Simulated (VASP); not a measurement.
Wanted: the native input for a VASP 6.6.1 run.

```
Task                   : single point
Functional             : PBEsol
Potentials or basis    : VASP PAW PBE potentials, release 64 (B, Bi_d)
Cutoff                 : 500 eV
k mesh                 : 6 × 6 × 4
Occupations            : gaussian, width 0.001 eV
Spin                   : no spin polarisation
Dipole correction      : no
Further INCAR settings : ALGO = Normal; EDIFF = 1e-06; NBANDS = 26
```

The structure of BiB lies in POSCAR:

```
BiB
1.0
    3.8655765066      0.0000000000      0.0000000000
   -1.9327882533      3.3476874550      0.0000000000
    0.0000000000      0.0000000000      6.3754468436
B Bi
2 2
Direct
    0.3333333333      0.6666666667      0.0002433706
    0.6666666667      0.3333333333      0.5002433706
    0.3333333333      0.6666666667      0.3747566294
    0.6666666667      0.3333333333      0.8747566294
```

One way to write it, as run:

INCAR

```
PREC     = Accurate       # precision mode
ENCUT    = 500            # plane-wave cutoff, eV
EDIFF    = 1E-6           # SCF threshold, eV
ISMEAR   = 0              # smearing method
SIGMA    = 0.001          # smearing width, eV
LREAL    = False          # projectors in reciprocal space
LASPH    = True           # aspherical terms in the spheres
NELM     = 120            # most SCF steps
ALGO     = Normal         # electronic algorithm
ISIF     = 2              # what is computed and relaxed
LWAVE    = False          # write WAVECAR
LCHARG   = False          # write CHGCAR
GGA      = PS             # functional
NBANDS   = 26             # bands
GGA_COMPAT= False
```

KPOINTS

```
Automatic mesh
0
Gamma
  6 6 4
```

Potentials or basis: VASP PAW PBE potentials, release 64 (B, Bi_d).

Launch:

```sh
$ cat potpaw_PBE.64/B/POTCAR potpaw_PBE.64/Bi_d/POTCAR > POTCAR
$ mpirun -np 1 vasp_std > vasp.out
```

Results of the run:

- Pressure: -1.6 GPa
- Largest force: 0.010 eV/Å
- Band gap on the k mesh: 0.05 eV

Caveat: the structure was generated, so it needn't be the stable form of BiB; the PAW data sets were made with another functional, which shifts forces and pressure a little; spin-orbit coupling is left out, which moves the levels of the heavy elements.

It took 29 s on 1 thread of Intel(R) Xeon(R) Processor (Emerald Rapids) (shared host), peak memory 0.2 GiB.
